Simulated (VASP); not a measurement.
# Se (R-3) in VASP: a series of runs, part 2 of 2

VASP 6.6.1. Earlier steps stand in the parts before.

### Step 3. Electric field gradients, PBE (25.86 Å³/atom)

This run uses another cell than the first one, of 25.86 Å³/atom.

File INCAR:

```
ALGO = Normal ; EDIFF = 1E-8
ENCUT = 520 ; GGA = PE
ISIF = 2 ; ISMEAR = -1
LASPH = True ; LCHARG = False
LEFG = True ; LREAL = False
LWAVE = False ; NBANDS = 27
NELM = 100 ; PREC = Accurate
SIGMA = 0.01
```

File KPOINTS:

```
k-points
0
Gamma
  6 6 6
```

File POSCAR:

```
Se
1.0
    5.5650285483      3.2129707304      1.4461923599
   -5.5650285483      3.2129707304      1.4461923599
    0.0000000000     -6.4259414609      1.4461923599
Se
6
Direct
    0.2806600000      0.1625100000      0.9181800000
    0.9181800000      0.2806600000      0.1625100000
    0.1625100000      0.9181800000      0.2806600000
    0.7193400000      0.8374900000      0.0818200000
    0.0818200000      0.7193400000      0.8374900000
    0.8374900000      0.0818200000      0.7193400000
```

Potentials or basis: VASP PAW PBE potentials, release 64 (Se).

On the command line:

```
$ cat potpaw_PBE.64/Se/POTCAR > POTCAR
$ mpirun -np 1 vasp_std > vasp.out
```

OUTCAR:

```text
EDIFF = 1E-8
   ENCUT = 520
   GGA = PE
   ISIF = 2
   ISMEAR = -1
   LASPH = True
   LREAL = False
   NELM = 100
   PREC = Accurate

 ion  position               nearest neighbor table
   1  0.281  0.163  0.918-   5 2.31   6 2.31
   2  0.918  0.281  0.163-   4 2.31   6 2.31
   3  0.163  0.918  0.281-   4 2.31   5 2.31
   4  0.719  0.837  0.082-   2 2.31   3 2.31
   5  0.082  0.719  0.837-   1 2.31   3 2.31
   6  0.837  0.082  0.719-   1 2.31   2 2.31

  LATTYP: Found a trigonal (rhomboedric) cell.
 ALAT       =     6.5866680499
 COS(alpha) =    -0.4276877572

  Lattice vectors:

 A1 = (   5.5650285483,   3.2129707304,   1.4461923599)
 A2 = (  -5.5650285483,   3.2129707304,   1.4461923599)
 A3 = (   0.0000000000,  -6.4259414609,   1.4461923599)

Analysis of symmetry for initial positions (statically):
=====================================================================
 Subroutine PRICEL returns:
 Original cell was already a primitive cell.

 Routine SETGRP: Setting up the symmetry group for a
 trigonal (rhombohedral) supercell.

 Subroutine GETGRP returns: Found  6 space group operations
 (whereof  6 operations were pure point group operations)
 out of a pool of 12 trial point group operations.

The static configuration has the point symmetry S_6 .

Analysis of symmetry for dynamics (positions and initial velocities):
=====================================================================
 Subroutine PRICEL returns:
 Original cell was already a primitive cell.

 Routine SETGRP: Setting up the symmetry group for a
 trigonal (rhombohedral) supercell.

 Subroutine GETGRP returns: Found  6 space group operations
 (whereof  6 operations were pure point group operations)
 out of a pool of 12 trial point group operations.

The dynamic configuration has the point symmetry S_6 .

 Subroutine INISYM returns: Found  6 space group operations
 (whereof  6 operations are pure point group operations),
 and found     1 'primitive' translations

----------------------------------------------------------------------------------------

                                     Primitive cell

  volume of cell :     155.1499

  direct lattice vectors                    reciprocal lattice vectors
     5.565028548  3.212970730  1.446192360     0.089846799  0.051873073  0.230490316
    -5.565028548  3.212970730  1.446192360    -0.089846799  0.051873073  0.230490316
     0.000000000 -6.425941461  1.446192360     0.000000000 -0.103746147  0.230490316

  length of vectors
     6.586668050  6.586668050  6.586668050     0.252762831  0.252762831  0.252762831

  position of ions in fractional coordinates (direct lattice)
     0.280660000  0.162510000  0.918180000
     0.918180000  0.280660000  0.162510000
     0.162510000  0.918180000  0.280660000
     0.719340000  0.837490000  0.081820000
     0.081820000  0.719340000  0.837490000
     0.837490000  0.081820000  0.719340000

  ion indices of the primitive-cell ions
[... 101 lines left out ...]
  Fermi-wavevector in a.u.,A,eV,Ry     =   1.005986  1.901037 13.769196  1.012007
  Thomas-Fermi vector in A             =   2.138700
   LORBIT       =      0    0 simple, 1 ext, 2 COOP (PROOUT), +10 PAW based schemes
   GGA     = PE    functional components
   LHFCALC =     F    Hartree Fock is set to
   AEXX    =    0.0000 exact exchange contribution
   IVDW    =     0    specifies the selected vdW correction
   LEPSILON=     F    determine dielectric tensor
   LRPA    =     F    only Hartree local field effects (RPA)
 non-spin polarized calculation
  energy-cutoff  :      520.00
  volume of cell :      155.15
 maximum number of plane-waves:      4212
 NGX is ok and might be reduce to    50

 number of electron      36.0000000 magnetization

 Free energy of the ion-electron system (eV)
  ---------------------------------------------------
  ext. energy  EPLUGINS =         0.00000000
  ---------------------------------------------------
  free energy    TOTEN  =       -20.39868912 eV

  energy without entropy =      -20.39868912  energy(sigma->0) =      -20.39868912

 E-fermi :   3.1578     XC(G=0):  -9.0664

 val. band max:        2.9469607792   @ k =   0.5000   0.5000   0.5000
 cond. band min:       4.2520222879   @ k =  -0.1667   0.1667   0.1667
 fundamental gap:      1.3050615087
 Fermi energy:         3.1578476331

 k-point     1 :       0.0000    0.0000    0.0000
  band No.  band energies     occupation
      1     -13.3292      2.00000
      2     -11.4390      2.00000
      3     -11.4390      2.00000
      4      -9.0352      2.00000
      5      -9.0352      2.00000
      6      -7.1592      2.00000
[... 709 lines left out ...]
     26       8.9558      0.00000
     27       9.5490      0.00000

 [... further k-points ...]

------------------------ aborting loop because EDIFF is reached ----------------------------------------

  FORCE on cell =-STRESS in cart. coord.  units (eV):
  Direction    XX          YY          ZZ          XY          YZ          ZX
  --------------------------------------------------------------------------------------
  -------------------------------------------------------------------------------------
  Total        7.7166883      7.7166883      5.0345814      0.0000006     -0.0000000     -0.0000000
  in kB       79.6874747     79.6874747     51.9903172      0.0000059     -0.0000000     -0.0000000
  external PRESSURE =      70.4550889 kB  Pullay stress =       0.0000000 kB

 VOLUME and BASIS-vectors are now :
 -----------------------------------------------------------------------------
  energy-cutoff  :      520.00
  volume of cell :      155.15
      direct lattice vectors                 reciprocal lattice vectors
     5.565028548  3.212970730  1.446192360     0.089846799  0.051873073  0.230490316
    -5.565028548  3.212970730  1.446192360    -0.089846799  0.051873073  0.230490316
     0.000000000 -6.425941461  1.446192360     0.000000000 -0.103746147  0.230490316

 POSITION                                       TOTAL-FORCE (eV/Angst)
 -----------------------------------------------------------------------------------
      0.65751     -4.47628      1.96877         0.329849      0.893837      0.873751
      3.54782      2.80756      1.96877        -0.939010     -0.161261      0.873751
     -4.20533      1.66872      1.96877         0.609161     -0.732576      0.873751
     -0.65751      4.47628      2.36980        -0.329849     -0.893837     -0.873751
     -3.54782     -2.80756      2.36980         0.939010      0.161261     -0.873751
      4.20533     -1.66872      2.36980        -0.609161      0.732576     -0.873751
 -----------------------------------------------------------------------------------
    total drift:                                0.000000     -0.000000     -0.000000

  FREE ENERGIE OF THE ION-ELECTRON SYSTEM (eV)
  ---------------------------------------------------
  free  energy   TOTEN  =       -20.3986891209 eV

  energy  without entropy=      -20.3986891209  energy(sigma->0) =      -20.39868912

 Electric field gradients (V/A^2)
---------------------------------------------------------------------
 ion       V_xx      V_yy      V_zz      V_xy      V_xz      V_yz
---------------------------------------------------------------------
   1     308.702  -103.781  -204.921  -131.398   138.459   336.546
   2    -114.454   319.375  -204.921  -112.911  -360.687   -48.364
   3     113.134    91.787  -204.921   244.309   222.228  -288.182
   4     308.702  -103.781  -204.921  -131.398   138.459   336.546
   5    -114.454   319.375  -204.921  -112.911  -360.687   -48.364
   6     113.134    91.787  -204.921   244.309   222.228  -288.182
---------------------------------------------------------------------

 Electric field gradients after diagonalization (V/A^2)
 (convention: |V_zz| > |V_xx| > |V_yy|)
----------------------------------------------------------------------
 ion       V_xx      V_yy      V_zz     asymmetry (V_yy - V_xx)/ V_zz
----------------------------------------------------------------------
   1     352.142   185.490  -537.632       0.310
   2     352.142   185.490  -537.632       0.310
   3     352.142   185.490  -537.632       0.310
   4     352.142   185.490  -537.632       0.310
   5     352.142   185.490  -537.632       0.310
   6     352.142   185.490  -537.632       0.310
----------------------------------------------------------------------

           NMR quadrupolar parameters

 Cq : quadrupolar parameter    Cq=e*Q*V_zz/h
 eta: asymmetry parameters     (V_yy - V_xx)/ V_zz
 Q  : nuclear electric quadrupole moment in mb (millibarn)
----------------------------------------------------------------------
 ion       Cq(MHz)       eta       Q (mb)
----------------------------------------------------------------------
   1      -1.300       0.310       1.000
   2      -1.300       0.310       1.000
   3      -1.300       0.310       1.000
   4      -1.300       0.310       1.000
   5      -1.300       0.310       1.000
   6      -1.300       0.310       1.000
----------------------------------------------------------------------
```

Wall time 2.5 min (1 thread of Intel Xeon Platinum 8488C (Sapphire Rapids), shared host); peak memory 0.39 GiB.

What came out:

```yaml
Free_energy: -20.3987 eV
Pressure: 7.0 GPa
Largest_force: 1.293 eV/Å
Band_gap_on_the_k_mesh: 1.30 eV (least direct gap 1.52 eV)
Largest_electric_field_gradient_by_atom: Se -537.6 V/Å²
```

Forces on the atoms (eV/Å):
```
Se   0.330  0.894  0.874
Se  -0.939 -0.161  0.874
Se   0.609 -0.733  0.874
Se  -0.330 -0.894 -0.874
Se   0.939  0.161 -0.874
Se  -0.609  0.733 -0.874
```

Levels at points of the mesh, in eV from the valence-band top:
```tsv
k point	band 15	band 16	band 17	band 18	band 19	band 20	band 21	band 22
(0.00, 0.00, 0.00)	-0.87	-0.87	-0.76	-0.76	1.90	1.90	2.82	2.92
(0.50, 0.00, 0.00)	-1.46	-0.96	-0.41	-0.37	1.81	1.99	2.78	3.21
(0.50, 0.50, 0.00)	-1.56	-1.29	-1.00	-0.39	1.58	1.81	2.42	3.20
(0.50, 0.50, 0.50)	-1.63	-1.42	-1.42	0.00	1.52	1.52	1.90	3.71
```

Electric field gradients, principal values (V/Å²):
```csv
atom,least,middle,greatest (by size)
1 Se,185.490,352.142,-537.632
2 Se,185.490,352.142,-537.632
3 Se,185.490,352.142,-537.632
4 Se,185.490,352.142,-537.632
5 Se,185.490,352.142,-537.632
6 Se,185.490,352.142,-537.632
```

Caveat: the cell stands under pressure; this functional lacks dispersion, which holds the molecules together, so the pressure and a relaxed volume are unreliable; without QUAD_EFG the Cq values of the log hold for a quadrupole moment of 1 mb, not for the nuclei; forces of over 1 eV/Å act on the atoms, so gaps and moduli don't describe the material at rest.
